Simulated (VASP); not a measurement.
# Sn4F in VASP: notebook

Runs on Sn4F. Level: PBE. Tasks: single point, relaxation of cell and atoms.

All numbers are computed with VASP 6.6.1; they aren't measurements. Logs are shortened: lines on timing, memory, paths and dates and some standing lists are left out, and cuts for length are marked.

## 1. The cell of the first run

Symmetry: P2_1/c, No. 14, monoclinic system. The conventional cell has a = 5.069 Å, b = 9.286 Å, c = 5.494 Å, α = 90.00°, β = 90.60°, γ = 90.00°. Within 4.5 Å of Sn (site symmetry 1) lie 4 F at 3.10 to 4.44 Å and 12 Sn at 3.24 to 4.27 Å. Sn (site symmetry 1) has 1 F at 2.29 Å within 3.0 Å. F (site symmetry -1) has 4 Sn at 2.29 to 3.10 Å within 3.1 Å.

## 2. Single point, PBE

INCAR reads:

```
SYSTEM = Sn4F
  PREC = Accurate
  ENCUT = 520
  EDIFF = 1E-7
  ISMEAR = 0
  SIGMA = 0.1
  LREAL = .FALSE.
  LASPH = .TRUE.
  NELM = 60
  ALGO = Normal
  ISIF = 2
  LWAVE = .FALSE.
  LCHARG = .TRUE.
  GGA = PE
  LVHAR = .TRUE.
  NBANDS = 74
  KPAR = 4
```

KPOINTS reads:

```
Automatic mesh
0
G
  8 4 8
  0 0 0
```

POSCAR reads:

```
Sn4F
1.0
    5.0686641352      0.0000000000      0.0592504954
    0.0000000000      9.2863170041      0.0000000000
   -0.0069114766      0.0000000000      5.4941607376
Sn F
8 2
Direct
    0.5517339071      0.1545452304      0.2244098430
    0.4482660929      0.6545452304      0.2755901570
    0.9463377466      0.8624330063      0.1579197542
    0.0536622534      0.3624330063      0.3420802458
    0.0536622534      0.1375669937      0.8420802458
    0.9463377466      0.6375669937      0.6579197542
    0.5517339071      0.3454547696      0.7244098430
    0.4482660929      0.8454547696      0.7755901570
    0.0000000000      0.0000000000      0.5000000000
    0.0000000000      0.5000000000      0.0000000000
```

Potentials or basis: VASP PAW PBE potentials, release 64 (Sn_d, F).

The run is started by

```sh
> cat potpaw_PBE.64/Sn_d/POTCAR potpaw_PBE.64/F/POTCAR > POTCAR
> mpirun -np 4 vasp_std > vasp.out
```

OUTCAR:

```text
SYSTEM = Sn4F
   PREC = Accurate
   ENCUT = 520
   EDIFF = 1E-7
   ISMEAR = 0
   LREAL = .FALSE.
   LASPH = .TRUE.
   NELM = 60
   ISIF = 2
   GGA = PE

 ion  position               nearest neighbor table
   1  0.552  0.155  0.224-   4 3.24   4 3.26   7 3.27   7 3.27   5 3.29   5 3.30   3 3.39
   2  0.448  0.655  0.276-   3 3.24   3 3.26   8 3.27   8 3.27   6 3.29   6 3.30   4 3.39
   3  0.946  0.862  0.158-   9 2.29   5 3.13   2 3.24   2 3.26   8 3.29   8 3.30   1 3.39   6 3.45
                             6 3.45
   4  0.054  0.362  0.342-  10 2.29   6 3.13   1 3.24   1 3.26   7 3.29   7 3.30   2 3.39   5 3.45
                             5 3.45
   5  0.054  0.138  0.842-   9 2.29   3 3.13   7 3.24   7 3.26   1 3.29   1 3.30   8 3.39   4 3.45
                             4 3.45
   6  0.946  0.638  0.658-  10 2.29   4 3.13   8 3.24   8 3.26   2 3.29   2 3.30   7 3.39   3 3.45
                             3 3.45
   7  0.552  0.345  0.724-   5 3.24   5 3.26   1 3.27   1 3.27   4 3.29   4 3.30   6 3.39
   8  0.448  0.845  0.776-   6 3.24   6 3.26   2 3.27   2 3.27   3 3.29   3 3.30   5 3.39
   9  0.000  0.000  0.500-   3 2.29   5 2.29
  10  0.000  0.500  0.000-   4 2.29   6 2.29

  LATTYP: Found a simple monoclinic cell.
 ALAT       =     5.0690104297
 B/A-ratio  =     1.8319782792
 C/A-ratio  =     1.0838733045
 COS(beta)  =    -0.0104308797

  Lattice vectors:

 A1 = (   5.0686641352,   0.0000000000,   0.0592504954)
 A2 = (   0.0000000000,  -9.2863170041,   0.0000000000)
 A3 = (   0.0069114766,   0.0000000000,  -5.4941607376)

Analysis of symmetry for initial positions (statically):
=====================================================================
 Subroutine PRICEL returns:
 Original cell was already a primitive cell.

 Routine SETGRP: Setting up the symmetry group for a
 simple monoclinic supercell.

 Subroutine GETGRP returns: Found  4 space group operations
 (whereof  2 operations were pure point group operations)
 out of a pool of  4 trial point group operations.

The static configuration has the point symmetry S_2 .
 The point group associated with its full space group is C_2h.

Analysis of symmetry for dynamics (positions and initial velocities):
=====================================================================
 Subroutine PRICEL returns:
 Original cell was already a primitive cell.

 Routine SETGRP: Setting up the symmetry group for a
 simple monoclinic supercell.

 Subroutine GETGRP returns: Found  4 space group operations
 (whereof  2 operations were pure point group operations)
 out of a pool of  4 trial point group operations.

The dynamic configuration has the point symmetry S_2 .
 The point group associated with its full space group is C_2h.

 Subroutine INISYM returns: Found  4 space group operations
 (whereof  2 operations are pure point group operations),
 and found     1 'primitive' translations

----------------------------------------------------------------------------------------

                                     Primitive cell

  volume of cell :     258.6097

  direct lattice vectors                    reciprocal lattice vectors
     5.068664135  0.000000000  0.059250495     0.197287741  0.000000000  0.000248182
     0.000000000  9.286317004  0.000000000     0.000000000  0.107685318  0.000000000
    -0.006911477  0.000000000  5.494160738    -0.002127604  0.000000000  0.182008744

  length of vectors
     5.069010430  9.286317004  5.494165085     0.197287897  0.107685318  0.182021179

  position of ions in fractional coordinates (direct lattice)
     0.551733907  0.154545230  0.224409843
     0.448266093  0.654545230  0.275590157
     0.946337747  0.862433006  0.157919754
     0.053662253  0.362433006  0.342080246
     0.053662253  0.137566994  0.842080246
     0.946337747  0.637566994  0.657919754
     0.551733907  0.345454770  0.724409843
     0.448266093  0.845454770  0.775590157
     0.000000000  0.000000000  0.500000000
     0.000000000  0.500000000  0.000000000

  ion indices of the primitive-cell ions
   primitive index   ion index
                 1           1
                 2           2
                 3           3
                 4           4
                 5           5
                 6           6
                 7           7
                 8           8
                 9           9
                10          10

----------------------------------------------------------------------------------------

 KPOINTS: Automatic mesh

Automatic generation of k-mesh.
 Grid dimensions read from file:
 generate k-points for:    8    4    8

 Generating k-lattice:

  Cartesian coordinates                     Fractional coordinates (reciprocal lattice)
     0.024660968  0.000000000  0.000031023     0.125000000  0.000000000  0.000000000
     0.000000000  0.026921330  0.000000000     0.000000000  0.250000000  0.000000000
    -0.000265950  0.000000000  0.022751093     0.000000000  0.000000000  0.125000000

  Length of vectors
     0.024660987  0.026921330  0.022752647

  Shift w.r.t. Gamma in fractional coordinates (k-lattice)
     0.000000000  0.000000000  0.000000000

 Subroutine IBZKPT returns following result:
 ===========================================

 Found    102 irreducible k-points:

 Following reciprocal coordinates:
            Coordinates               Weight
  0.000000  0.000000  0.000000      1.000000
  0.125000  0.000000  0.000000      2.000000
  0.250000  0.000000  0.000000      2.000000
  0.375000  0.000000  0.000000      2.000000
  0.500000  0.000000  0.000000      1.000000
  0.000000  0.250000  0.000000      2.000000
[... 16 lines left out ...]
 -0.125000  0.000000  0.125000      2.000000
  0.000000  0.250000  0.125000      4.000000
 [... further k-points ...]
   k-points           NKPTS =    102   k-points in BZ     NKDIM =    102   number of bands    NBANDS=     74
   number of dos      NEDOS =    301   number of ions     NIONS =     10
   total plane-waves  NPLWV = 117600
   dimension x,y,z NGX =    40 NGY =   70 NGZ =   42
   dimension x,y,z NGXF=    80 NGYF=  140 NGZF=   84
   ions per type =               8   2
   NGX,Y,Z   is equivalent  to a cutoff of  13.12, 12.53, 12.71 a.u.
   NGXF,Y,Z  is equivalent  to a cutoff of  26.24, 25.06, 25.42 a.u.
 SYSTEM =  Sn4F
   PREC   = accura    normal or accurate (medium, high low for compatibility)
   ISTART =      0    job   : 0-new  1-cont  2-samecut
   ICHARG =      2    charge: 1-file 2-atom 10-const
   ISPIN  =      1    spin polarized calculation?
   LNONCOLLINEAR =      F non collinear calculations
   LSORBIT =      F    spin-orbit coupling
   LASPH  =      T    aspherical Exc in radial PAW
   ENCUT  =  520.0 eV  38.22 Ry    6.18 a.u.   9.43 17.27 10.22*2*pi/ulx,y,z
   NELM   =     60;   NELMIN=  2; NELMDL= -5     # of ELM steps
   EDIFF  = 0.1E-06   stopping-criterion for ELM
   LREAL  =      F    real-space projection
   EDIFFG = 0.1E-05   stopping-criterion for IOM
   NSW    =      0    number of steps for IOM
   IBRION =     -1    ionic relax: 0-MD 1-quasi-New 2-CG
   NFREE  =      0    steps in history (QN), initial steepest desc. (CG)
   ISIF   =      2    stress and relaxation
   ISYM   =      2    0-nonsym 1-usesym 2-fastsym
   POTIM  = 0.5000    time-step for ionic-motion
   TEBEG  =    0.0;   TEEND  =   0.0 temperature during run
   PSTRESS=    0.0 pullay stress
   NELECT =     126.0000    total number of electrons
   NUPDOWN=      -1.0000    fix difference up-down
   EMIN   =  10.00;   EMAX   =-10.00  energy-range for DOS
   EFERMI =   0.00;   METHOD = LEGACY
   ISMEAR =     0;   SIGMA  =   0.10  broadening in eV -4-tet -1-fermi 0-gaus
   EFERMI_NEDOS =   21; number of points for ismear=-14 and -15
   IALGO  =     38    algorithm
   IMIX   =      4    mixing-type and parameters
     AMIX     =   0.40;   BMIX     =  1.00
     AMIX_MAG =   1.60;   BMIX_MAG =  1.00
  volume/ion in A,a.u.               =      25.86       174.52
  Fermi-wavevector in a.u.,A,eV,Ry     =   1.288200  2.434346 22.578327  1.659460
  Thomas-Fermi vector in A             =   2.420169
   LORBIT       =      0    0 simple, 1 ext, 2 COOP (PROOUT), +10 PAW based schemes
   GGA     = PE    functional components
   LHFCALC =     F    Hartree Fock is set to
   AEXX    =    0.0000 exact exchange contribution
   IVDW    =     0    specifies the selected vdW correction
   LEPSILON=     F    determine dielectric tensor
   LRPA    =     F    only Hartree local field effects (RPA)
 non-spin polarized calculation
 Gauss-broadening in eV      SIGMA  =   0.10
  energy-cutoff  :      520.00
  volume of cell :      258.61
 maximum number of plane-waves:      7020
 NGX is ok and might be reduce to    40

 number of electron     125.9999982 magnetization

 Free energy of the ion-electron system (eV)
  ---------------------------------------------------
  ext. energy  EPLUGINS =         0.00000000
  ---------------------------------------------------
  free energy    TOTEN  =       -39.13071300 eV

  energy without entropy =      -39.11046295  energy(sigma->0) =      -39.12058798

 E-fermi :   6.5246     XC(G=0):  -9.8188

 val. band max:        6.5243158215   @ k =  -0.2500   0.0000   0.2500
 cond. band min:       6.5300848443   @ k =   0.1250   0.0000   0.3750
 fundamental gap:      0.0057690228
 Fermi energy:         6.5245806735

 k-point     1 :       0.0000    0.0000    0.0000
  band No.  band energies     occupation
      1     -17.2215      2.00000
      2     -17.2142      2.00000
      3     -15.0951      2.00000
      4     -15.0932      2.00000
      5     -15.0893      2.00000
      6     -15.0819      2.00000
[... 66 lines left out ...]
     73       9.4247      0.00000
     74       9.5350      0.00000
[... 1769 lines left out ...]
     73       9.5877      0.00000
     74      10.1114      0.00000

 [... further k-points ...]

------------------------ aborting loop because EDIFF is reached ----------------------------------------

  FORCE on cell =-STRESS in cart. coord.  units (eV):
  Direction    XX          YY          ZZ          XY          YZ          ZX
  --------------------------------------------------------------------------------------
  -------------------------------------------------------------------------------------
  Total       -0.1913523     -0.0963794     -0.0614237      0.0000000      0.0000000      0.0476545
  in kB       -1.1854946     -0.5971041     -0.3805415      0.0000000      0.0000000      0.2952365
  external PRESSURE =      -0.7210467 kB  Pullay stress =       0.0000000 kB

 VOLUME and BASIS-vectors are now :
 -----------------------------------------------------------------------------
  energy-cutoff  :      520.00
  volume of cell :      258.61
      direct lattice vectors                 reciprocal lattice vectors
     5.068664135  0.000000000  0.059250495     0.197287741  0.000000000  0.000248182
     0.000000000  9.286317004  0.000000000     0.000000000  0.107685318  0.000000000
    -0.006911477  0.000000000  5.494160738    -0.002127604  0.000000000  0.182008744

 POSITION                                       TOTAL-FORCE (eV/Angst)
 -----------------------------------------------------------------------------------
      2.79500      1.43516      1.26563        -0.002103     -0.002243      0.000138
      2.27021      6.07831      1.54070         0.002103     -0.002243     -0.000138
      4.79558      8.00883      0.92371        -0.004421     -0.012869     -0.017360
      0.26963      3.36567      1.88262         0.004421     -0.012869      0.017360
      0.26618      1.27749      4.62970         0.004421      0.012869      0.017360
      4.79212      5.92065      3.67079        -0.004421      0.012869     -0.017360
      2.79155      3.20800      4.01271        -0.002103      0.002243      0.000138
      2.26675      7.85116      4.28778         0.002103      0.002243     -0.000138
     -0.00346      0.00000      2.74708        -0.000000      0.000000      0.000000
      0.00000      4.64316      0.00000         0.000000      0.000000      0.000000
 -----------------------------------------------------------------------------------
    total drift:                               -0.000000      0.000000     -0.000000

  FREE ENERGIE OF THE ION-ELECTRON SYSTEM (eV)
  ---------------------------------------------------
  free  energy   TOTEN  =       -39.1307130034 eV

  energy  without entropy=      -39.1104629491  energy(sigma->0) =      -39.12058798
```

Wall time 5.6 min (4 MPI ranks of Intel Xeon 6975P-C (Granite Rapids), shared host); peak memory 1.3 GiB.

What came out:

| Quantity | Value |
| --- | --- |
| Free energy | -39.1307 eV |
| Pressure | -0.1 GPa |
| Largest force | 0.022 eV/Å |
| Band gap on the k mesh | zero (bands 63 and 64 overlap by 2.01 eV) |

Forces in eV/Å, atoms in the order of the input:
```
Sn  -0.002 -0.002  0.000
Sn   0.002 -0.002  0.000
Sn  -0.004 -0.013 -0.017
Sn   0.004 -0.013  0.017
Sn   0.004  0.013  0.017
Sn  -0.004  0.013 -0.017
Sn  -0.002  0.002  0.000
Sn   0.002  0.002  0.000
F    0.000  0.000  0.000
F    0.000  0.000  0.000
```

Caveat: spin-orbit coupling is left out, which moves the levels of the heavy elements.

(Part 1 of 2 ends here.)

The gap in the log of VASP goes by the Fermi energy; the results here count the filled bands.